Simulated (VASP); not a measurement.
Here is a VASP 6.6.1 calculation.

Contents of POSCAR:

```
TaN
1.0
    2.9379988584      0.0000000000      0.0000000000
   -1.4689994292      2.5443816477      0.0000000000
    0.0000000000      0.0000000000      2.8830000000
Ta N
1 1
Direct
    0.3408205103      0.6816410205      0.5112307654
    0.0000000000      0.0000000000      0.0000000000
```

The input INCAR.step1:

```
SYSTEM = TaN
PREC = Accurate
ENCUT = 520
ISMEAR = 0
SIGMA = 0.15
LREAL = .FALSE.
LASPH = .TRUE.
NELM = 80
NBANDS = 15
GGA = PE
ALGO = Normal
EDIFF = 1E-4
LWAVE = .TRUE.
LCHARG = .FALSE.
```

File INCAR.step2:

```
SYSTEM = TaN
PREC = Accurate
ENCUT = 520
EDIFF = 1E-6
ISMEAR = 0
SIGMA = 0.15
LREAL = .FALSE.
LASPH = .TRUE.
NELM = 80
ALGO = Normal
ISIF = 2
LWAVE = .FALSE.
LCHARG = .FALSE.
METAGGA = R2SCAN
LMIXTAU = .TRUE.
NBANDS = 15
ISTART = 1
```

File KPOINTS:

```
regular mesh
0
G
  18 18 16
  0 0 0
```

Potentials or basis: VASP PAW PBE potentials, release 64 (Ta_pv, N).

Command:

```console
$ cat potpaw_PBE.64/Ta_pv/POTCAR potpaw_PBE.64/N/POTCAR > POTCAR
$ cp INCAR.step1 INCAR
$ mpirun -np 1 vasp_std > vasp.out
$ cp INCAR.step2 INCAR
$ mpirun -np 1 vasp_std > vasp.out
```

(1) Estimate the band gap on the k mesh.

(2) Predict the pressure.

Answers

(1) zero (bands 8 and 9 overlap by 0.39 eV).

(2) 1.8 GPa.

Caveat: the cell differs from its parent crystal (all Ta atoms moved -0.050 Å, as atom 1 towards its neighbour atom 2 (N) at 2.226 Å); the PAW data sets were made with another functional, which shifts forces and pressure a little; spin-orbit coupling is left out, which moves the levels of the heavy elements.

Timing: the r2SCAN single point behind this (2 atoms in its input) took 15 min of wall time on one MPI rank of Intel Xeon Platinum 8259CL (Skylake/Cascade Lake). The host was shared with other jobs.
